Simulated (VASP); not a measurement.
# C13O in VASP: single point with r2SCAN+rVV10

Aim: the single point of C13O with r2SCAN+rVV10.

Everything below comes from runs of VASP 6.6.1. Logs are shortened: lines on timing, memory, paths and dates and some standing lists are left out, and cuts for length are marked.

### Step 1. The cell of the first run

The cell holds a slab with vacuum, 14 atoms: a = 4.261 Å, b = 4.261 Å, c = 21.350 Å, α = 90.00°, β = 90.00°, γ = 120.00°.

### Step 2. Single point, r2SCAN+rVV10

POSCAR

```
C13O
1.0
    3.6900000000      2.1304224933      0.0000000000
   -3.6900000000      2.1304224933      0.0000000000
    0.0000000000      0.0000000000     21.3500000000
C O
13 1
Direct
    0.0000000000      0.0000000000      0.5784543326
    0.3333333333      0.3333333333      0.5784543326
    0.0000000000      0.0000000000      0.4215456674
    0.3333333333      0.0000000000      0.4215456674
    0.3333333333      0.6666666667      0.5784543326
    0.6666666667      1.0000000000      0.5784543326
    0.3333333333      0.6666666667      0.4215456674
    0.6666666667      0.6666666667      0.4215456674
    0.6666666667      0.3333333333      0.5784543326
    1.0000000000      0.6666666667      0.5784543326
    0.6666666667      0.3333333333      0.4215456674
    1.0000000000      0.3333333333      0.4215456674
    0.2816482473      0.0892363232      0.7274004684
    0.4105691057     -0.0772357724      0.7259953162
```

INCAR.step1

```
PREC     = Accurate       # precision mode
ENCUT    = 520            # plane-wave cutoff, eV
ISMEAR   = 0              # smearing method
SIGMA    = 0.05           # smearing width, eV
LREAL    = False          # projectors in reciprocal space
LASPH    = True           # aspherical terms in the spheres
NELM     = 100            # most SCF steps
LDIPOL   = True         
IDIPOL   = 3            
DIPOL    = 0.5 0.5 0.532
NBANDS   = 42             # bands
GGA      = PE             # functional
ALGO     = Normal         # electronic algorithm
EDIFF    = 1E-4           # SCF threshold, eV
LWAVE    = True           # write WAVECAR
LCHARG   = False          # write CHGCAR
```

INCAR.step2

```
PREC     = Accurate       # precision mode
ENCUT    = 520            # plane-wave cutoff, eV
EDIFF    = 1E-6           # SCF threshold, eV
ISMEAR   = 0              # smearing method
SIGMA    = 0.05           # smearing width, eV
LREAL    = False          # projectors in reciprocal space
LASPH    = True           # aspherical terms in the spheres
NELM     = 100            # most SCF steps
ALGO     = Normal         # electronic algorithm
ISIF     = 2              # what is computed and relaxed
LWAVE    = False          # write WAVECAR
LCHARG   = False          # write CHGCAR
LDIPOL   = True         
IDIPOL   = 3            
DIPOL    = 0.5 0.5 0.532
METAGGA  = R2SCAN         # meta-GGA
LMIXTAU  = True         
LUSE_VDW = True         
IVDW_NL  = 2            
BPARAM   = 11.95        
CPARAM   = 0.0093       
NBANDS   = 42             # bands
ISTART   = 1
```

KPOINTS

```
regular mesh
0
Gamma
  6 6 1
```

Potentials or basis: VASP PAW PBE potentials, release 64 (C, O).

On the command line:

```console
$ cat potpaw_PBE.64/C/POTCAR potpaw_PBE.64/O/POTCAR > POTCAR
$ cp INCAR.step1 INCAR
$ mpirun -np 1 vasp_std > vasp.out
$ cp INCAR.step2 INCAR
$ mpirun -np 1 vasp_std > vasp.out
```

OUTCAR:

```text
PREC = Accurate
   ENCUT = 520
   EDIFF = 1E-6
   ISMEAR = 0
   LREAL = False
   LASPH = True
   NELM = 100
   ISIF = 2
   METAGGA = R2SCAN
   IVDW_NL = 2
   BPARAM = 11.95
   ISTART = 1

 ion  position               nearest neighbor table
   1  0.000  0.000  0.578-   2 1.42   6 1.42  10 1.42
   2  0.333  0.333  0.578-   1 1.42   5 1.42   9 1.42
   3  0.000  0.000  0.422-   8 1.42   4 1.42  12 1.42
   4  0.333  0.000  0.422-   3 1.42   7 1.42  11 1.42
   5  0.333  0.667  0.578-  10 1.42   6 1.42   2 1.42
   6  0.667  0.000  0.578-   1 1.42   9 1.42   5 1.42
   7  0.333  0.667  0.422-   4 1.42  12 1.42   8 1.42
   8  0.667  0.667  0.422-   3 1.42   7 1.42  11 1.42
   9  0.667  0.333  0.578-   6 1.42  10 1.42   2 1.42
  10  0.000  0.667  0.578-   1 1.42   5 1.42   9 1.42
  11  0.667  0.333  0.422-  12 1.42   4 1.42   8 1.42
  12  0.000  0.333  0.422-   3 1.42  11 1.42   7 1.42
  13  0.282  0.089  0.727-  14 1.09
  14  0.411  0.923  0.726-  13 1.09

  LATTYP: Found a hexagonal cell.
 ALAT       =     4.2608449866
 C/A-ratio  =     5.0107431899

  Lattice vectors:

 A1 = (   3.6900000000,   2.1304224933,   0.0000000000)
 A2 = (  -3.6900000000,   2.1304224933,   0.0000000000)
 A3 = (   0.0000000000,   0.0000000000,  21.3500000000)

Analysis of symmetry for initial positions (statically):
=====================================================================
 Subroutine PRICEL returns:
 Original cell was already a primitive cell.

 Routine SETGRP: Setting up the symmetry group for a
 hexagonal supercell.

 Subroutine GETGRP returns: Found  1 space group operations
 (whereof  1 operations were pure point group operations)
 out of a pool of 24 trial point group operations.

The static configuration has the point symmetry C_1 .

Analysis of symmetry for dynamics (positions and initial velocities):
=====================================================================
 Subroutine PRICEL returns:
 Original cell was already a primitive cell.

 Routine SETGRP: Setting up the symmetry group for a
 hexagonal supercell.

 Subroutine GETGRP returns: Found  1 space group operations
 (whereof  1 operations were pure point group operations)
 out of a pool of 24 trial point group operations.

The dynamic configuration has the point symmetry C_1 .

 Subroutine INISYM returns: Found  1 space group operations
[... 137 lines left out ...]
  volume/ion in A,a.u.               =      23.98       161.80
  Fermi-wavevector in a.u.,A,eV,Ry     =   0.911824  1.723097 11.312187  0.831422
  Thomas-Fermi vector in A             =   2.036148
   LORBIT       =      0    0 simple, 1 ext, 2 COOP (PROOUT), +10 PAW based schemes
   METAGGA = R2SCAN    functional components
   LHFCALC =     F    Hartree Fock is set to
   AEXX    =    0.0000 exact exchange contribution
   IVDW_NL    =     2    kernel type
   BPARAM     =11.9500
   IVDW    =     0    specifies the selected vdW correction
   LEPSILON=     F    determine dielectric tensor
   LRPA    =     F    only Hartree local field effects (RPA)
 non-spin polarized calculation
 Gauss-broadening in eV      SIGMA  =   0.05
  energy-cutoff  :      520.00
  volume of cell :      335.68
 maximum number of plane-waves:      9078
   NGX = 15   NGY = 15   NGZ = 79

 dipolmoment           0.000000      0.000000     -0.007659 electrons x Angstroem

 number of electron      58.0000001 magnetization

 dipolmoment           0.000000      0.000000      0.010558 electrons x Angstroem

 Free energy of the ion-electron system (eV)
  ---------------------------------------------------
  ext. energy  EPLUGINS =         0.00000000
  ---------------------------------------------------
  free energy    TOTEN  =      -133.91893371 eV

  energy without entropy =     -133.91581952  energy(sigma->0) =     -133.91737662

 E-fermi :  -1.1127     XC(G=0):  -4.6368

 val. band max:       -1.1190502917   @ k =   0.0000   0.0000   0.0000
 cond. band min:      -1.1119238505   @ k =   0.0000   0.0000   0.0000
 fundamental gap:      0.0071264411
 Fermi energy:        -1.1126553654

 k-point     1 :       0.0000    0.0000    0.0000
  band No.  band energies     occupation
      1     -27.9484      2.00000
      2     -21.9835      2.00000
      3     -21.8309      2.00000
      4     -14.6415      2.00000
      5     -14.6398      2.00000
      6     -14.5954      2.00000
[... 869 lines left out ...]
     40       6.3645      0.00000
     41       6.4516      0.00000
 [bands above 41 left out]

------------------------ aborting loop because EDIFF is reached ----------------------------------------

 vacuum level on the upper side and lower side of the slab       (xc-potential included)         0.063        -0.049

  FORCE on cell =-STRESS in cart. coord.  units (eV):
  Direction    XX          YY          ZZ          XY          YZ          ZX
  --------------------------------------------------------------------------------------
  -------------------------------------------------------------------------------------
  Total        5.5773548     -0.7990083     -0.1503237     -0.5165088      0.0091469     -0.2033008
  in kB       26.6206635     -3.8136591     -0.7174937     -2.4652918      0.0436579     -0.9703530
  external PRESSURE =       7.3631702 kB  Pullay stress =       0.0000000 kB

 VOLUME and BASIS-vectors are now :
 -----------------------------------------------------------------------------
  energy-cutoff  :      520.00
  volume of cell :      335.68
      direct lattice vectors                 reciprocal lattice vectors
     3.690000000  2.130422493  0.000000000     0.135501355  0.234695231  0.000000000
    -3.690000000  2.130422493  0.000000000    -0.135501355  0.234695231  0.000000000
     0.000000000  0.000000000 21.350000000     0.000000000  0.000000000  0.046838407

 POSITION                                       TOTAL-FORCE (eV/Angst)
 -----------------------------------------------------------------------------------
      0.00000      0.00000     12.35000         0.002095     -0.004999     -0.019468
      0.00000      1.42028     12.35000         0.003553      0.010910      0.002571
      0.00000      0.00000      9.00000         0.000317      0.000243      0.017647
      1.23000      0.71014      9.00000         0.000438      0.000164     -0.009163
     -1.23000      2.13042     12.35000         0.002018      0.008604     -0.023289
      2.46000      1.42028     12.35000        -0.002146     -0.010896     -0.000263
     -1.23000      2.13042      9.00000        -0.000197      0.000219      0.017755
      0.00000      2.84056      9.00000         0.000041     -0.000493     -0.007960
      1.23000      2.13042     12.35000        -0.001199     -0.015522     -0.020241
     -2.46000      1.42028     12.35000         0.004553      0.012724      0.012525
      1.23000      2.13042      9.00000         0.000107     -0.000222      0.017379
     -1.23000      0.71014      9.00000        -0.000352      0.000144     -0.008048
      0.71000      0.79014     15.53000        -5.890939      0.412490      0.178908
     -1.89000      2.84056     15.50000         5.881710     -0.413365     -0.158353
 -----------------------------------------------------------------------------------
    total drift:                               -0.000722      0.000039     -0.000459

  FREE ENERGIE OF THE ION-ELECTRON SYSTEM (eV)
  ---------------------------------------------------
  free  energy   TOTEN  =      -133.9189337104 eV

  energy  without entropy=     -133.9158195199  energy(sigma->0) =     -133.91737662

 vacuum level on the upper side and lower side of the slab         3.355         3.236
```

OUTCAR.step1:

```text
PREC = Accurate
   ENCUT = 520
   ISMEAR = 0
   LREAL = False
   LASPH = True
   NELM = 100
   GGA = PE
   EDIFF = 1E-4

 ion  position               nearest neighbor table
[... 1146 lines left out ...]
     -1.89000      2.84056     15.50000         6.752320     -0.477072     -0.102811
 -----------------------------------------------------------------------------------
    total drift:                               -0.000490     -0.000014     -0.002021

  FREE ENERGIE OF THE ION-ELECTRON SYSTEM (eV)
  ---------------------------------------------------
  free  energy   TOTEN  =      -125.1637260119 eV

  energy  without entropy=     -125.1606117556  energy(sigma->0) =     -125.16216888

 vacuum level on the upper side and lower side of the slab         2.945         2.758
```

OSZICAR.step1:

```text
N       E                     dE             d eps       ncg     rms          rms(c)
DAV:   1     0.444698675536E+03    0.44470E+03   -0.25264E+04  1688   0.114E+03
DAV:   2    -0.761710074010E+02   -0.52087E+03   -0.49921E+03  2364   0.277E+02
DAV:   3    -0.132210052794E+03   -0.56039E+02   -0.55675E+02  2024   0.959E+01
[... 11 lines left out ...]
DAV:  15    -0.125163015062E+03   -0.50996E-03   -0.94430E-04  1968   0.134E-01    0.306E-02
DAV:  16    -0.125163277615E+03   -0.26255E-03   -0.53835E-04  1394   0.110E-01    0.390E-02
DAV:  17    -0.125163525265E+03   -0.24765E-03   -0.15899E-04  1404   0.702E-02    0.143E-02
DAV:  18    -0.125163706569E+03   -0.18130E-03   -0.39332E-05  1402   0.469E-02    0.111E-02
DAV:  19    -0.125163726012E+03   -0.19442E-04   -0.15147E-05  1256   0.199E-02
   1 F= -.12516373E+03 E0= -.12516217E+03  d E =-.311426E-02
```

Wall time 22 min (1 thread of Intel Xeon 6975P-C (Granite Rapids), shared host); peak memory 1.1 GiB.

What came out:

```
Free energy            : -133.9189 eV
Largest force          : 5.908 eV/Å
Band gap on the k mesh : zero (filled and empty bands touch)
```

Forces in eV/Å, atoms in the order of the input:
```
C    0.002 -0.005 -0.019
C    0.004  0.011  0.003
C    0.000  0.000  0.018
C    0.000  0.000 -0.009
C    0.002  0.009 -0.023
C   -0.002 -0.011  0.000
C    0.000  0.000  0.018
C    0.000  0.000 -0.008
C   -0.001 -0.016 -0.020
C    0.005  0.013  0.013
C    0.000  0.000  0.017
C    0.000  0.000 -0.008
C   -5.891  0.412  0.179
O    5.882 -0.413 -0.158
```

Levels at points of the mesh, in eV from the Fermi level:
```
           k point  band 25  band 26  band 27  band 28  band 29  band 30  band 31  band 32  band 33  band 34
(0.00, 0.00, 0.00)    -3.19    -0.35    -0.34    -0.01     0.00     0.00     0.00     0.37     0.38     3.30
(0.50, 0.00, 0.00)    -5.25    -5.18    -4.63    -2.72    -2.34     1.63     2.01     3.12     3.39     6.54
(0.00, 0.50, 0.00)    -5.25    -5.18    -4.57    -2.72    -2.34     1.62     2.00     2.96     3.30     6.55
(0.50, 0.50, 0.00)    -5.24    -5.17    -4.43    -2.72    -2.34     1.64     2.02     2.96     4.01     6.18
```

Caveat: the PAW data sets were made with another functional, which shifts forces and pressure a little.
